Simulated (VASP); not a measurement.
# Na3ScSe (Pm-3m) in VASP: a series of runs, part 2 of 2

VASP 6.6.1.

## (3) Single point, PBE, collinear spin

INCAR

```
ALGO = Normal ; EDIFF = 1E-6
ENCUT = 500 ; GGA = PE
GGA_COMPAT = False ; ISIF = 2
ISMEAR = 0 ; ISPIN = 2
LASPH = True ; LCHARG = False
LMAXMIX = 4 ; LORBIT = 11
LREAL = False ; LWAVE = False
MAGMOM = 0 0 0 1 0 ; NBANDS = 31
NELM = 200 ; PREC = Accurate
SIGMA = 0.1
```

KPOINTS

```
k-points
0
Gamma
  4 4 4
```

POSCAR

```
Na3ScSe
1.0
    5.5436191890      0.0000000000      0.0000000000
    0.0000000000      5.5436191890      0.0000000000
    0.0000000000      0.0000000000      5.5436191890
Na Sc Se
3 1 1
Direct
    0.5000000000      0.0000000000      0.5000000000
    0.0000000000      0.5000000000      0.5000000000
    0.5000000000      0.5000000000      0.0000000000
    0.0000000000      0.0000000000      0.0000000000
    0.5000000000      0.5000000000      0.5000000000
```

Potentials or basis: VASP PAW PBE potentials, release 64 (Na_pv, Sc_sv, Se).

Run with:

```
cat potpaw_PBE.64/Na_pv/POTCAR potpaw_PBE.64/Sc_sv/POTCAR potpaw_PBE.64/Se/POTCAR > POTCAR
mpirun -np 1 vasp_std > vasp.out
```

OUTCAR:

```text
EDIFF = 1E-6
   ENCUT = 500
   GGA = PE
   ISIF = 2
   ISMEAR = 0
   ISPIN = 2
   LASPH = True
   LORBIT = 11
   LREAL = False
   NELM = 200
   PREC = Accurate

 ion  position               nearest neighbor table
   1  0.500  0.000  0.500-   5 2.77   5 2.77
   2  0.000  0.500  0.500-   5 2.77   5 2.77
   3  0.500  0.500  0.000-   5 2.77   5 2.77
   4  0.000  0.000  0.000-
   5  0.500  0.500  0.500-   1 2.77   2 2.77   3 2.77   3 2.77   1 2.77   2 2.77

  LATTYP: Found a simple cubic cell.
 ALAT       =     5.5436191890

  Lattice vectors:

 A1 = (   5.5436191890,   0.0000000000,   0.0000000000)
 A2 = (   0.0000000000,   5.5436191890,   0.0000000000)
 A3 = (   0.0000000000,   0.0000000000,   5.5436191890)

Analysis of symmetry for initial positions (statically):
=====================================================================
 Subroutine PRICEL returns:
 Original cell was already a primitive cell.

 Routine SETGRP: Setting up the symmetry group for a
 simple cubic supercell.

 Subroutine GETGRP returns: Found 48 space group operations
 (whereof 48 operations were pure point group operations)
 out of a pool of 48 trial point group operations.

The static configuration has the point symmetry O_h .

Analysis of symmetry for dynamics (positions and initial velocities):
=====================================================================
 Subroutine PRICEL returns:
 Original cell was already a primitive cell.

 Routine SETGRP: Setting up the symmetry group for a
 simple cubic supercell.

 Subroutine GETGRP returns: Found 48 space group operations
 (whereof 48 operations were pure point group operations)
 out of a pool of 48 trial point group operations.

The dynamic configuration has the point symmetry O_h .

Analysis of structural, dynamic, and magnetic symmetry:
=====================================================================
 Subroutine PRICEL returns:
 Original cell was already a primitive cell.

 Routine SETGRP: Setting up the symmetry group for a
 simple cubic supercell.

 Subroutine GETGRP returns: Found 48 space group operations
 (whereof 48 operations were pure point group operations)
 out of a pool of 48 trial point group operations.

The overall configuration has the point symmetry O_h .

 Subroutine INISYM returns: Found 48 space group operations
 (whereof 48 operations are pure point group operations),
 and found     1 'primitive' translations

----------------------------------------------------------------------------------------

                                     Primitive cell

  volume of cell :     170.3649

  direct lattice vectors                    reciprocal lattice vectors
     5.543619189  0.000000000  0.000000000     0.180387571  0.000000000  0.000000000
     0.000000000  5.543619189  0.000000000     0.000000000  0.180387571  0.000000000
     0.000000000  0.000000000  5.543619189     0.000000000  0.000000000  0.180387571

  length of vectors
     5.543619189  5.543619189  5.543619189     0.180387571  0.180387571  0.180387571

  position of ions in fractional coordinates (direct lattice)
     0.500000000  0.000000000  0.500000000
     0.000000000  0.500000000  0.500000000
     0.500000000  0.500000000  0.000000000
     0.000000000  0.000000000  0.000000000
[... 66 lines left out ...]
   EDIFF  = 0.1E-05   stopping-criterion for ELM
   LREAL  =      F    real-space projection
   EDIFFG = 0.1E-04   stopping-criterion for IOM
   NSW    =      0    number of steps for IOM
   IBRION =     -1    ionic relax: 0-MD 1-quasi-New 2-CG
   NFREE  =      0    steps in history (QN), initial steepest desc. (CG)
   ISIF   =      2    stress and relaxation
   ISYM   =      2    0-nonsym 1-usesym 2-fastsym
   POTIM  = 0.5000    time-step for ionic-motion
   TEBEG  =    0.0;   TEEND  =   0.0 temperature during run
   PSTRESS=    0.0 pullay stress
   NELECT =      38.0000    total number of electrons
   NUPDOWN=      -1.0000    fix difference up-down
   EMIN   =  10.00;   EMAX   =-10.00  energy-range for DOS
   EFERMI =   0.00;   METHOD = LEGACY
   ISMEAR =     0;   SIGMA  =   0.10  broadening in eV -4-tet -1-fermi 0-gaus
   EFERMI_NEDOS =   21; number of points for ismear=-14 and -15
   IALGO  =     38    algorithm
   IMIX   =      4    mixing-type and parameters
     AMIX     =   0.40;   BMIX     =  1.00
     AMIX_MAG =   1.60;   BMIX_MAG =  1.00
  volume/ion in A,a.u.               =      34.07       229.94
  Fermi-wavevector in a.u.,A,eV,Ry     =   0.992832  1.876181 13.411485  0.985716
  Thomas-Fermi vector in A             =   2.124672
   LORBIT       =     11    0 simple, 1 ext, 2 COOP (PROOUT), +10 PAW based schemes
   GGA     = PE    functional components
   LHFCALC =     F    Hartree Fock is set to
   AEXX    =    0.0000 exact exchange contribution
   IVDW    =     0    specifies the selected vdW correction
   LEPSILON=     F    determine dielectric tensor
   LRPA    =     F    only Hartree local field effects (RPA)
 spin polarized calculation
 Gauss-broadening in eV      SIGMA  =   0.10
  energy-cutoff  :      500.00
  volume of cell :      170.36
 maximum number of plane-waves:      4385
   NGX = 21   NGY = 21   NGZ = 21

 number of electron      38.0000035 magnetization       1.5973681

 Free energy of the ion-electron system (eV)
  ---------------------------------------------------
  ext. energy  EPLUGINS =         0.00000000
  ---------------------------------------------------
  free energy    TOTEN  =       -13.70333813 eV

  energy without entropy =      -13.68297788  energy(sigma->0) =      -13.69315801

 E-fermi :   1.1628     XC(G=0):  -7.2418

 val. band max:        1.1491997847   @ k =   0.5000   0.2500   0.2500
 cond. band min:       1.1788085120   @ k =   0.5000   0.5000   0.0000
 fundamental gap:      0.0296087273
 Fermi energy:         1.1628009391

 spin component 1

 k-point     1 :       0.0000    0.0000    0.0000
  band No.  band energies     occupation
      1     -50.1181      1.00000
      2     -28.7444      1.00000
      3     -28.7444      1.00000
      4     -28.7443      1.00000
      5     -23.2325      1.00000
      6     -23.2325      1.00000
[... 329 lines left out ...]
     30       6.3918      0.00000
     31       9.2768      0.00000
 Fermi energy:         1.1628009391

 spin component 2

 k-point     1 :       0.0000    0.0000    0.0000
  band No.  band energies     occupation
      1     -49.3385      1.00000
      2     -27.9596      1.00000
      3     -27.9596      1.00000
      4     -27.9596      1.00000
      5     -23.2261      1.00000
      6     -23.2261      1.00000
[... 329 lines left out ...]
     30       6.3878      0.00000
     31       9.2801      0.00000

------------------------ aborting loop because EDIFF is reached ----------------------------------------

  FORCE on cell =-STRESS in cart. coord.  units (eV):
  Direction    XX          YY          ZZ          XY          YZ          ZX
  --------------------------------------------------------------------------------------
  -------------------------------------------------------------------------------------
  Total        0.2711577      0.2711577      0.2711577      0.0000000      0.0000000     -0.0000000
  in kB        2.5500716      2.5500716      2.5500716      0.0000000      0.0000000     -0.0000000
  external PRESSURE =       2.5500716 kB  Pullay stress =       0.0000000 kB

 VOLUME and BASIS-vectors are now :
 -----------------------------------------------------------------------------
  energy-cutoff  :      500.00
  volume of cell :      170.36
      direct lattice vectors                 reciprocal lattice vectors
     5.543619189  0.000000000  0.000000000     0.180387571  0.000000000  0.000000000
     0.000000000  5.543619189  0.000000000     0.000000000  0.180387571  0.000000000
     0.000000000  0.000000000  5.543619189     0.000000000  0.000000000  0.180387571

 POSITION                                       TOTAL-FORCE (eV/Angst)
 -----------------------------------------------------------------------------------
      2.77181      0.00000      2.77181         0.000000      0.000000      0.000000
      0.00000      2.77181      2.77181         0.000000      0.000000      0.000000
      2.77181      2.77181      0.00000         0.000000      0.000000      0.000000
      0.00000      0.00000      0.00000         0.000000      0.000000      0.000000
      2.77181      2.77181      2.77181         0.000000      0.000000      0.000000
 -----------------------------------------------------------------------------------
    total drift:                               -0.000000      0.000000     -0.000000

  FREE ENERGIE OF THE ION-ELECTRON SYSTEM (eV)
  ---------------------------------------------------
  free  energy   TOTEN  =       -13.7033381302 eV

  energy  without entropy=      -13.6829778835  energy(sigma->0) =      -13.69315801

 total charge

# of ion       s       p       d       tot
------------------------------------------
    1        0.076   5.981   0.000   6.057
    2        0.076   5.981   0.000   6.057
    3        0.076   5.981   0.000   6.057
    4        2.307   5.969   0.947   9.223
    5        1.456   2.411   0.003   3.870
--------------------------------------------------
tot          3.990  26.324   0.950  31.263

 magnetization (x)

# of ion       s       p       d       tot
------------------------------------------
    1        0.002   0.003   0.000   0.005
    2        0.002   0.003   0.000   0.005
    3        0.002   0.003   0.000   0.005
    4        0.012   0.016   0.861   0.890
    5        0.002   0.012   0.001   0.015
--------------------------------------------------
tot          0.022   0.037   0.862   0.921
```

OSZICAR:

```text
N       E                     dE             d eps       ncg     rms          rms(c)
DAV:   1     0.368175575868E+03    0.36818E+03   -0.17279E+04  1240   0.114E+03
DAV:   2     0.150877257205E+02   -0.35309E+03   -0.34533E+03  1240   0.376E+02
DAV:   3    -0.150279292749E+02   -0.30116E+02   -0.29421E+02  1633   0.117E+02
DAV:   4    -0.168652688689E+02   -0.18373E+01   -0.18305E+01  1572   0.294E+01
DAV:   5    -0.169534799838E+02   -0.88211E-01   -0.88183E-01  1678   0.682E+00    0.884E+00
DAV:   6    -0.136182720536E+02    0.33352E+01   -0.69340E+00  1720   0.107E+01    0.497E+00
DAV:   7    -0.136360082335E+02   -0.17736E-01   -0.24526E+00  1600   0.586E+00    0.192E+00
DAV:   8    -0.137247910042E+02   -0.88783E-01   -0.56770E-01  1625   0.221E+00    0.230E+00
DAV:   9    -0.136677077595E+02    0.57083E-01   -0.37794E-01  1599   0.265E+00    0.132E+00
DAV:  10    -0.137005963929E+02   -0.32889E-01   -0.51627E-02  1596   0.919E-01    0.350E-01
DAV:  11    -0.137024725586E+02   -0.18762E-02   -0.55920E-03  1509   0.320E-01    0.184E-01
DAV:  12    -0.137031536903E+02   -0.68113E-03   -0.10068E-03  1523   0.123E-01    0.996E-02
DAV:  13    -0.137033282284E+02   -0.17454E-03   -0.48455E-04  1604   0.102E-01    0.887E-02
DAV:  14    -0.137033332515E+02   -0.50231E-05   -0.26699E-04  1634   0.569E-02    0.124E-02
DAV:  15    -0.137033380911E+02   -0.48396E-05   -0.13812E-05  1625   0.155E-02    0.114E-02
DAV:  16    -0.137033381302E+02   -0.39055E-07   -0.67592E-06  1442   0.925E-03
   1 F= -.13703338E+02 E0= -.13693158E+02  d E =-.203602E-01  mag=     1.5980
```

stdout:

```text
POSCAR found type information on POSCAR NaScSe
 POSCAR found :  3 types and       5 ions
 scaLAPACK will be used
 LDA part: xc-table for (Slater+PW92), standard interpolation
 POSCAR, INCAR and KPOINTS ok, starting setup
 FFT: planning ... GRIDC
 FFT: planning ... GRID_SOFT
 FFT: planning ... GRID
 WAVECAR not read
 entering main loop
```

It took 91 s on 1 thread of Intel Xeon 8481C, shared host; peak memory 0.32 GiB.

Results:

| Property | Result |
| --- | --- |
| Free energy | -13.7033 eV |
| Pressure | 0.3 GPa |
| Net moment | 1.60 μB per cell |
| Site moments | Na +0.01; Sc +0.89; Se +0.01 μB |
| Valence electrons inside the program's atomic spheres | Na 6.06; Sc 9.22; Se 3.87 |
